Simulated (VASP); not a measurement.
Write the native input for VASP 6.6.1 that does the following.

```
Task                   : single point
Functional             : PBE
Potentials or basis    : VASP PAW PBE potentials, release 64 (Ge_d, Sb)
Cutoff                 : 500 eV
k mesh                 : 6 × 6 × 4
Occupations            : gaussian, width 0.1 eV
Spin                   : no spin polarisation
Dipole correction      : no
Further INCAR settings : ALGO = Normal; EDIFF = 1e-06; NBANDS = 24
```

The structure of Ge2Sb lies in POSCAR:

```
Ge2Sb
1.0
    3.8054028700      0.0000000000      0.0000000000
    0.0000000000      3.8054028700      0.0000000000
    0.0000000000      0.0000000000      5.4039395957
Ge Sb
2 1
Direct
    0.5000000000      0.5000000000      0.2552682232
    0.5000000000      0.5000000000      0.7447317768
    0.0000000000      0.0000000000      0.0000000000
```

The cell was generated, and may not be a known phase.

The input as run:

INCAR

```
PREC = Accurate
ENCUT = 500
EDIFF = 1E-6
ISMEAR = 0
SIGMA = 0.1
LREAL = False
LASPH = True
NELM = 120
ALGO = Normal
ISIF = 2
LWAVE = False
LCHARG = False
GGA = PE
NBANDS = 24
GGA_COMPAT = False
```

KPOINTS

```
Automatic mesh
0
Gamma
  6 6 4
```

Potentials or basis: VASP PAW PBE potentials, release 64 (Ge_d, Sb).

Launch:

```sh
$ cat potpaw_PBE.64/Ge_d/POTCAR potpaw_PBE.64/Sb/POTCAR > POTCAR
$ mpirun -np 1 vasp_std > vasp.out
```

Results of the run:

```
Pressure               : -0.1 GPa
Largest force          : 0.039 eV/Å
Band gap on the k mesh : zero (an odd number of electrons rules out a gap without spin polarisation)
```

Caveat: spin-orbit coupling is left out, which moves the levels of the heavy elements; an odd number of electrons without spin polarisation forces a metal; a magnetic or distorted state may lie lower.

Wall time 53 s on 1 thread of Intel Xeon 8481C, on a shared host, peak memory 0.2 GiB.
